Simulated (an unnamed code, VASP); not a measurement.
Mo: VASP beside the unnamed code

The input INCAR:

```
  PREC = Accurate
  ENCUT = 600
  EDIFF = 1E-6
  ISMEAR = 0
  SIGMA = 0.1
  LREAL = False
  LASPH = True
  NELM = 80
  ALGO = Fast
  ISIF = 3
  LWAVE = False
  LCHARG = False
  GGA = PS
  IBRION = 2
  NSW = 100
  EDIFFG = -0.01
```

Contents of KPOINTS:

```
regular mesh
0
Gamma
  18 18 18
```

The input POSCAR:

```
Mo
1.0
   -2.4635824360      2.4635824360      1.3439296952
    2.4635824360     -2.4635824360      1.3439296952
    2.4635824360      2.4635824360     -1.3439296952
Mo
2
Direct
    0.0000000000      0.0000000000      0.0000000000
    0.7500000000      0.2500000000      0.5000000000
```

Input for the unnamed code:

```yaml
crystal:
  lattice:
    - [-2.463582436, 2.463582436, 1.3439296952]
    - [2.463582436, -2.463582436, 1.3439296952]
    - [2.463582436, 2.463582436, -1.3439296952]
  atoms:
    - { symbol: Mo, position: [0.0, 0.0, 0.0] }
    - { symbol: Mo, position: [0.75, 0.25, 0.5] }
basis:
  ecutwfc: 420
kpoints:
  mp_grid: { grid: [18, 18, 18] }
hamiltonian:
  xc: pbesol
scf:
  occupations: { method: gaussian, width: 0.1 }
output:
  forces: true
  stress: true
  eigenvalues: true
relax:
  adjacent_minimum: "off"
  f_tol: 0.01
  max_steps: 80
  cell: { stress_tol: 0.05 }
```

Alike in both runs: task relaxation of cell and atoms; functional PBEsol; k mesh 18 × 18 × 18; occupations gaussian, width 0.1 eV; no spin polarisation.

|  | VASP | unnamed code |
| --- | --- | --- |
| version | VASP 6.6.1 | unnamed code |
| potentials or method | VASP PAW PBE potentials, release 64 (Mo_sv) | scalar-relativistic, plane waves, PAW |
| plane-wave cutoff (eV) | 600 | 420 |
| valence electrons in the cell | 28 | 28 |

```csv
,VASP,unnamed code,unnamed code less VASP
"gap on the k mesh at the Fermi level, each at its own relaxed structure (eV)",none,none,-
relaxed volume (Å³/atom),16.37,16.33,-0.037
relaxed length of the cell vector where the two differ most in proportion (Å),3.776,3.773,-0.0025
```

VASP's potentials were made for PBE, not for PBEsol. A gap of «none» marks a metal or a gap that the smearing closes.
